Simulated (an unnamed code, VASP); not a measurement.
**Two plane-wave programs on BiO5**

Contents of INCAR:

```
  PREC = Accurate
  ENCUT = 600
  EDIFF = 1E-7
  ISMEAR = 0
  SIGMA = 0.2
  LREAL = F
  LASPH = T
  NELM = 120
  ALGO = Normal
  ISIF = 3
  LWAVE = F
  LCHARG = F
  GGA = PE
  IBRION = 2
  NSW = 36
  EDIFFG = -0.08
  GGA_COMPAT = F
  NELMIN = 4
```

The input KPOINTS:

```
regular mesh
0
Gamma
  4 4 4
```

The input POSCAR:

```
BiO5
1.0
    5.0767544700      0.0000000000      0.0000000000
   -2.5383772300      4.3965983400      0.0000000000
    0.0000000000      0.0000000000      4.5619424500
Bi O
1 5
Direct
    0.0000000000      0.0000000000      0.5000000000
    0.0000000000      0.6383360000      0.0000000000
    0.6383360000      0.0000000000      0.0000000000
    0.3616640000      0.3616640000      0.0000000000
    0.6666666700      0.3333333300      0.5000000000
    0.3333333300      0.6666666700      0.5000000000
```

Input for the unnamed code:

```yaml
crystal:
  lattice:
    - [5.07675447, 0.0, 0.0]
    - [-2.53837723, 4.39659834, 0.0]
    - [0.0, 0.0, 4.56194245]
  atoms:
    - { symbol: Bi, position: [0.0, 0.0, 0.5] }
    - { symbol: O, position: [0.0, 0.638336, 0.0] }
    - { symbol: O, position: [0.638336, 0.0, 0.0] }
    - { symbol: O, position: [0.361664, 0.361664, 0.0] }
    - { symbol: O, position: [0.66666667, 0.33333333, 0.5] }
    - { symbol: O, position: [0.33333333, 0.66666667, 0.5] }
basis:
  ecutwfc: 420
kpoints:
  mp_grid: { grid: [4, 4, 4] }
hamiltonian:
  xc: pbe
scf:
  occupations: { method: gaussian, width: 0.2 }
  lower_state_search: "off"
output:
  forces: true
  stress: true
  eigenvalues: true
relax:
  adjacent_minimum: "off"
  f_tol: 0.08
  max_steps: 16
  cell: { stress_tol: 0.8 }
```

Change from the starting cell: species swapped into the YMg5 type (P-62m, No. 189).

Alike in both runs: task relaxation of cell and atoms; functional PBE; k mesh 4 × 4 × 4; occupations gaussian, width 0.2 eV; no spin polarisation.

|  | VASP | unnamed code |
| --- | --- | --- |
| version | VASP 6.6.1 | unnamed code |
| potentials or method | VASP PAW PBE potentials, release 64 (Bi_d, O), cutoff 600 eV | scalar-relativistic, plane waves, PAW |
| valence electrons in the cell | 45 | 45 |

|  | VASP | unnamed code | unnamed code less VASP |
| --- | --- | --- | --- |
| gap on the k mesh at the Fermi level, each at its own relaxed structure (eV) | none | none | - |
| relaxed volume (Å³/atom) | 10.71 | 10.72 | +0.018 |
| relaxed cell length with the largest relative difference (Å) | 3.287 | 3.278 | -0.0087 |

A gap of «none» marks a metal or a gap that the smearing closes.

Spin-orbit coupling is off throughout. Noted on VASP's run: the volume moved by over 15 %.

Cost of the runs:

|  | unnamed code | VASP |
| --- | --- | --- |
| wall time | 38 s | not given |
| run on | 1 thread | 1 core |
| processor | AMD EPYC 7R43 (Zen 3) | Intel Xeon 6975P-C (Granite Rapids) |
| launch command | `dft run input.yaml --threads 1 --pin off --max-ram 2560MiB --backend cpu --events-out ev --progress --plain --runs-dir out` | `mpirun -np 1 vasp_std > vasp.out` |

Each time is that of a single run on a host shared with other jobs, which can slow it. The unnamed code's time covers its whole relaxation, of 10 steps. The unnamed code was a development build. These times show the scale of the cost.
